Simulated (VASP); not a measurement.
A run of VASP 6.6.1 is set up as follows.

INCAR

```
SYSTEM = C
  PREC = Accurate
  ENCUT = 520
  EDIFF = 1E-6
  ISMEAR = 0
  SIGMA = 0.05
  LREAL = .FALSE.
  LASPH = .TRUE.
  NELM = 80
  ALGO = Normal
  ISIF = 2
  LWAVE = .FALSE.
  LCHARG = .TRUE.
  GGA = PE
  IVDW = 12
  LELF = .TRUE.
  LVHAR = .TRUE.
  NBANDS = 11
```

Contents of KPOINTS:

```
regular mesh
0
G
  15 15 15
  0 0 0
```

File POSCAR:

```
C
1.0
    1.2324984681      0.7115833223      3.3613878357
   -1.2324984681      0.7115833223      3.3613878357
    0.0000000000     -1.4231666447      3.3613878357
C
2
Direct
    0.1501482891      0.1501482891      0.1712280412
    0.8498517109      0.8498517109      0.8287719588
```

Potentials or basis: VASP PAW PBE potentials, release 64 (C).

Run with:

```bash
$ cat potpaw_PBE.64/C/POTCAR > POTCAR
$ mpirun -np 1 vasp_std > vasp.out
```

(1) Predict the pressure.

(2) Predict the dispersion energy per atom.

(3) Predict the largest force.

## Answers

(1) -0.1 GPa.

(2) -0.156 eV.

(3) 4.455 eV/Å.

Caveat: the cell differs from its parent crystal (atoms displaced along several vibrational modes); the stress differs along the axes, from -6 to 9 GPa; forces of over 1 eV/Å act on the atoms, so gaps and moduli don't describe the material at rest.

Timing: the PBE+D3(BJ) single point behind this (2 atoms in its input) took 94 s of wall time on one MPI rank of Intel Xeon 6975P-C (Granite Rapids). The host was shared with other jobs.
